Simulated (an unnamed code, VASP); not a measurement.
## SbH in VASP and in the unnamed code

Contents of INCAR:

```
SYSTEM = SbH
ALGO     = Normal         ! electronic algorithm
EDIFF    = 1E-6           ! SCF threshold, eV
ENCUT    = 500            ! plane-wave cutoff, eV
GGA      = PS             ! functional
GGA_COMPAT= .False.      
ISIF     = 2              ! what is computed and relaxed
ISMEAR   = 0              ! smearing method
LASPH    = .True.         ! aspherical terms in the spheres
LCHARG   = .False.        ! write CHGCAR
LORBIT   = 11             ! projections on sites
LORBMOM  = .True.       
LREAL    = .False.        ! projectors in reciprocal space
LSORBIT  = .True.         ! spin-orbit coupling
LWAVE    = .False.        ! write WAVECAR
MAGMOM   = 0 0 0 0 0 0    ! initial moments
NBANDS   = 18             ! bands
NELM     = 200            ! most SCF steps
PREC     = Accurate       ! precision mode
SIGMA    = 0.06           ! smearing width, eV
```

File KPOINTS:

```
k-points
0
Gamma
  6 6 6
  0 0 0
```

POSCAR

```
SbH
1.0
    0.0000000000      2.6264530000      2.6264530000
    2.6264530000      0.0000000000      2.6264530000
    2.6264530000      2.6264530000      0.0000000000
H Sb
1 1
Direct
    0.5000000000      0.5000000000      0.5000000000
    0.0000000000      0.0000000000      0.0000000000
```

Input for the unnamed code:

```yaml
crystal:
  lattice:
    - [0.0, 2.626453, 2.626453]
    - [2.626453, 0.0, 2.626453]
    - [2.626453, 2.626453, 0.0]
  atoms:
    - { symbol: H, position: [0.5, 0.5, 0.5] }
    - { symbol: Sb, position: [0.0, 0.0, 0.0] }
  symmetry: { tolerance: 0.0003 }
kpoints:
  mp_grid: { grid: [6, 6, 6], shift: [0, 0, 0] }
magnetization:
  noncollinear: true
  spin_orbit: true
scf:
  occupations: { method: gaussian, width: 0.06 }
  lower_state_search: "off"
  mixing: { algorithm: anderson, beta: 0.05, ndim: 2 }
hamiltonian:
  pseudopotentials: { kind: paw_fr }
  xc: pbesol
basis:
  ecutwfc: 420
output:
  forces: true
  stress: true
  eigenvalues: true
  write_density: true
  write_potential: true
  elf: true
  volumetric_format: npy
```

Alike in both runs: task single point; functional PBEsol; k mesh 6 × 6 × 6; occupations gaussian, width 0.06 eV; non-collinear spin, spin-orbit coupling.

|  | VASP | unnamed code |
| --- | --- | --- |
| version | VASP 6.6.1 | unnamed code |
| potentials or method | VASP PAW PBE potentials, release 64 (H, Sb), cutoff 500 eV | PAW plane waves |
| valence electrons in the cell | 6 | 16 |

|  | VASP | unnamed code | unnamed code less VASP |
| --- | --- | --- | --- |
| pressure (GPa) | -10.6 | -10.5 | +0.13 |
| net moment per atom (μB) | 0.00 | 0.00 | 0.000 |

VASP's potentials were made for PBE, not for PBEsol. With one functional, cell and mesh, what is left measures potentials, basis and numerics. VASP's potentials hold 6 valence electrons a cell and the unnamed code's 16, so a difference there can come from the potentials and not from the codes.

Run times:

- unnamed code: 20 s of wall time on 1 thread of an AMD EPYC 7R43 (Zen 3), started by `dft run input.yaml --threads 1 --pin off --max-ram 2560MiB --backend cpu --events-out ev --progress --plain --runs-dir out`.

Each run was timed once on a host shared with other jobs, which can slow it. A time includes anything else that the run computed. The unnamed code was a development build.
